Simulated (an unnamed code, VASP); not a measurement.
Two plane-wave programs on LiBH3

The input INCAR:

```
SYSTEM = LiBH3
PREC = Accurate
ENCUT = 600
EDIFF = 1E-6
ISMEAR = 0
SIGMA = 0.1
LREAL = .FALSE.
LASPH = .TRUE.
NELM = 100
ALGO = Normal
ISIF = 3
LWAVE = .FALSE.
LCHARG = .FALSE.
GGA = PE
IBRION = 2
NSW = 90
EDIFFG = -0.04
```

KPOINTS

```
Automatic mesh
0
G
  6 6 6
  0 0 0
```

Contents of POSCAR:

```
LiBH3
1.0
   -2.4238784500      3.4278817800      2.4238784500
    2.4238784500     -3.4278817800      2.4238784500
    2.4238784500      3.4278817800     -2.4238784500
Li B H
2 2 6
Direct
    0.2500000000      0.5000000000      0.7500000000
    0.7500000000      0.5000000000      0.2500000000
    0.0000000000      0.0000000000      0.0000000000
    0.5000000000      0.0000000000      0.5000000000
    0.1992022400      0.9492022400      0.2500000000
    0.7246011200      0.5000000000      0.7246011200
    0.2753988800      0.0000000000      0.7753988800
    0.8007977600      0.0507977600      0.7500000000
    0.2753988800      0.5000000000      0.2753988800
    0.7246011200      0.0000000000      0.2246011200
```

Input for the unnamed code:

```yaml
crystal:
  lattice:
    - [-2.42387845, 3.42788178, 2.42387845]
    - [2.42387845, -3.42788178, 2.42387845]
    - [2.42387845, 3.42788178, -2.42387845]
  atoms:
    - { symbol: Li, position: [0.25, 0.5, 0.75] }
    - { symbol: Li, position: [0.75, 0.5, 0.25] }
    - { symbol: B, position: [0.0, 0.0, 0.0] }
    - { symbol: B, position: [0.5, 0.0, 0.5] }
    - { symbol: H, position: [0.19920224, 0.94920224, 0.25] }
    - { symbol: H, position: [0.72460112, 0.5, 0.72460112] }
    - { symbol: H, position: [0.27539888, 0.0, 0.77539888] }
    - { symbol: H, position: [0.80079776, 0.05079776, 0.75] }
    - { symbol: H, position: [0.27539888, 0.5, 0.27539888] }
    - { symbol: H, position: [0.72460112, 0.0, 0.22460112] }
basis:
  ecutwfc: 420
kpoints:
  mp_grid: { grid: [6, 6, 6] }
hamiltonian:
  xc: pbe
scf:
  occupations: { method: gaussian, width: 0.1 }
  lower_state_search: "off"
output:
  forces: true
  stress: true
  eigenvalues: true
relax:
  adjacent_minimum: "off"
  f_tol: 0.04
  max_steps: 70
  cell: { stress_tol: 0.4 }
```

Alike in both runs: task relaxation of cell and atoms; functional PBE; k mesh 6 × 6 × 6; occupations gaussian, width 0.1 eV; no spin polarisation.

|  | VASP | unnamed code |
| --- | --- | --- |
| version | VASP 6.6.1 | unnamed code |
| potentials or method | VASP PAW PBE potentials, release 64 (Li_sv, B, H) | scalar-relativistic, plane waves, PAW |
| plane-wave cutoff (eV) | 600 | 420 |
| valence electrons in the cell | 18 | 18 |

```tsv
	VASP	unnamed code	unnamed code less VASP
gap on the k mesh at the Fermi level, each at its own relaxed structure (eV)	none	none	-
relaxed volume (Å³/atom)	5.88	5.89	+0.007
relaxed length of the cell vector where the two differ most in proportion (Å)	4.363	4.369	+0.0058
```

A gap of «none» marks a metal or a gap that the smearing closes.

Noted on VASP's run: the cutoff is under 1.25 times that of the potentials, so the pressure is a little rough; the volume moved by over 15 %.

Cost of the runs:

|  | unnamed code | VASP |
| --- | --- | --- |
| wall time | 23 s | not given |
| run on | 1 thread | 1 core |
| processor | Intel Xeon at 2.7 GHz | Intel Xeon Platinum 8488C (Sapphire Rapids) |
| launch command | `dft run input.yaml --threads 1 --pin off --max-ram 2560MiB --backend cpu --events-out ev --progress --plain --runs-dir out` | `mpirun -np 1 vasp_std > vasp.out` |

Each time is that of a single run on a host shared with other jobs, which can slow it. The unnamed code's time covers its whole relaxation, of 5 steps. The unnamed code was a development build. These times show the scale of the cost.
